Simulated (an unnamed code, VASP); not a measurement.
One calculation of BSe, two programs

```
B Se
1.0
     0.00000    2.64954    2.64954
     2.64954    0.00000    2.64954
     2.64954    2.64954    0.00000
B Se
1 1
Direct
  0.00000 0.00000 0.00000
  0.75000 0.75000 0.75000
```

Change from the starting cell: species swapped into the ZnS type (F-43m, No. 216).

Alike in both runs: task relaxation of cell and atoms; functional PBE; k mesh 6 × 6 × 6; occupations gaussian, width 0.1 eV; no spin polarisation.

|  | VASP | unnamed code |
| --- | --- | --- |
| version | VASP 6.6.1 | unnamed code |
| potentials or method | VASP PAW PBE potentials, release 64 (B, Se) | scalar-relativistic, plane waves, PAW |
| plane-wave cutoff (eV) | 500 | 420 |
| valence electrons in the cell | 9 | 19 |

```csv
,VASP,unnamed code,unnamed code less VASP
"gap on the k mesh at the Fermi level, each at its own relaxed structure (eV)",none,none,-
relaxed volume (Å³/atom),15.20,15.15,-0.049
relaxed length of the cell vector where the two differ most in proportion (Å),3.503,3.499,-0.0038
```

A gap of «none» marks a metal or a gap that the smearing closes. VASP's potentials hold 9 valence electrons a cell and the unnamed code's 19, so a difference there can come from the potentials and not from the codes.

Noted on VASP's run: the volume moved by over 15 %.

Run times:

|  | VASP | unnamed code |
| --- | --- | --- |
| wall time | not given | 4.7 s |
| run on | 1 core | 1 thread |
| processor | Intel Xeon 8259CL | Arm Neoverse V2 |
| launch command | `mpirun -np 1 vasp_std > vasp.out` | `dft run input.yaml --threads 1 --pin off --max-ram 2560MiB --backend cpu --events-out ev --progress --plain --runs-dir out` |

Each time is that of a single run on a shared host, so it is rough. The unnamed code's time covers its whole relaxation, of 5 steps. The unnamed code was a development build. These times show the scale of the cost.
